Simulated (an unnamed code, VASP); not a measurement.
## One calculation of PtWC3, two programs

The input INCAR:

```
  PREC = Accurate
  ENCUT = 600
  EDIFF = 1E-7
  ISMEAR = 0
  SIGMA = 0.1
  LREAL = False
  LASPH = True
  NELM = 120
  ALGO = Normal
  ISIF = 3
  LWAVE = False
  LCHARG = False
  GGA = PE
  IBRION = 2
  NSW = 90
  EDIFFG = -0.04
  GGA_COMPAT = False
  NELMIN = 4
```

The input KPOINTS:

```
Automatic mesh
0
Gamma
  4 4 4
```

File POSCAR:

```
PtWC3
1.0
    3.8749227000      0.0000000000      0.0000000000
    0.0000000000      3.8749227000      0.0000000000
    0.0000000000      0.0000000000      3.8749227000
Pt W C
1 1 3
Direct
    0.5000000000      0.5000000000      0.5000000000
    0.0000000000      0.0000000000      0.0000000000
    0.0000000000      0.5000000000      0.5000000000
    0.5000000000      0.0000000000      0.5000000000
    0.5000000000      0.5000000000      0.0000000000
```

Input for the unnamed code:

```yaml
crystal:
  lattice:
    - [3.8749227, 0.0, 0.0]
    - [0.0, 3.8749227, 0.0]
    - [0.0, 0.0, 3.8749227]
  atoms:
    - { symbol: Pt, position: [0.5, 0.5, 0.5] }
    - { symbol: W, position: [0.0, 0.0, 0.0] }
    - { symbol: C, position: [0.0, 0.5, 0.5] }
    - { symbol: C, position: [0.5, 0.0, 0.5] }
    - { symbol: C, position: [0.5, 0.5, 0.0] }
basis:
  ecutwfc: 420
kpoints:
  mp_grid: { grid: [4, 4, 4] }
hamiltonian:
  xc: pbe
scf:
  occupations: { method: gaussian, width: 0.1 }
  lower_state_search: "off"
output:
  forces: true
  stress: true
  eigenvalues: true
relax:
  adjacent_minimum: "off"
  f_tol: 0.04
  max_steps: 70
  cell: { stress_tol: 0.4 }
```

Change from the starting cell: species swapped into the RbMgF3 type (Pm-3m, No. 221).

Alike in both runs: task relaxation of cell and atoms; functional PBE; k mesh 4 × 4 × 4; occupations gaussian, width 0.1 eV; no spin polarisation.

|  | VASP | unnamed code |
| --- | --- | --- |
| version | VASP 6.6.1 | unnamed code |
| potentials or method | VASP PAW PBE potentials, release 64 (Pt, W_sv, C) | scalar-relativistic, plane waves, PAW |
| plane-wave cutoff (eV) | 600 | 420 |
| valence electrons in the cell | 36 | 44 |

The unnamed code gave:

* gap on the k mesh at the Fermi level, each at its own relaxed structure (eV): none
* relaxed volume (Å³/atom): 12.11
* relaxed length of the cell vector where the two differ most in proportion (Å): 3.927

Task: Which values does VASP return?

Result: gap on the k mesh at the Fermi level, each at its own relaxed structure (eV): none; relaxed volume (Å³/atom): 12.12; relaxed length of the cell vector where the two differ most in proportion (Å): 3.928.

A gap of «none» marks a metal or a gap that the smearing closes. VASP's potentials hold 36 valence electrons a cell and the unnamed code's 44, so a difference there can come from the potentials and not from the codes.

The k mesh is coarse, so the values compare programs but aren't converged. Spin-orbit coupling is off throughout.

Cost of the runs:

|  | unnamed code | VASP |
| --- | --- | --- |
| wall time | 9.5 s | not given |
| run on | 1 thread | 1 core |
| processor | Arm Neoverse N1 | Intel Xeon 8259CL |
| launch command | `dft run input.yaml --threads 1 --pin off --max-ram 2048MiB --backend cpu --events-out ev --progress --plain --runs-dir out` | `mpirun -np 1 vasp_std > vasp.out` |

Each time is that of a single run on a host shared with other jobs, which can slow it. The unnamed code's time covers its whole relaxation, of 4 steps. The unnamed code was a development build.
